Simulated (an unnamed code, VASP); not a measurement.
## Pb in VASP and in the unnamed code

```xyz
2
Lattice="2.7025 0.0000 0.0000 -1.3512 2.3404 0.0000 0.0000 0.0000 4.2658" Properties=species:S:1:pos:R:3 pbc="T T T"
Pb    0.0000    1.5603    1.0665
Pb    1.3512    0.7801    3.1994
```

Alike in both runs: task relaxation of cell and atoms; functional r2SCAN; k mesh 12 × 12 × 6; occupations gaussian, width 0.1 eV; no spin polarisation.

```csv
,VASP,unnamed code
version,VASP 6.6.1,unnamed code
potentials or method,"VASP PAW PBE potentials, release 64 (Pb_d), cutoff 600 eV","scalar-relativistic, plane waves, PAW"
valence electrons in the cell,28,28
```

The unnamed code gave:

* gap on the k mesh at the Fermi level, each at its own relaxed structure (eV): none
* relaxed volume (Å³/atom): 30.86
* relaxed cell length with the largest relative difference (Å): 3.513

Task: What did VASP give for the same quantities?

Result: gap on the k mesh at the Fermi level, each at its own relaxed structure (eV): none; relaxed volume (Å³/atom): 30.55; relaxed cell length with the largest relative difference (Å): 3.498.

VASP's potentials were made for PBE, not for r2SCAN. A gap of «none» marks a metal or a gap that the smearing closes.

Spin-orbit coupling is off throughout. Noted on VASP's run: the volume moved by over 15 %.

Cost of the runs:

- unnamed code: 76 s of wall time on 1 thread of an Arm Neoverse V2, started by `dft run input.yaml --threads 1 --pin off --max-ram 2560MiB --backend cpu --events-out ev --progress --plain --runs-dir out`.

Each time is that of a single run on a shared host, so it is rough. The unnamed code's time covers its whole relaxation, of 12 steps. The unnamed code was a development build. These times show the scale of the cost.
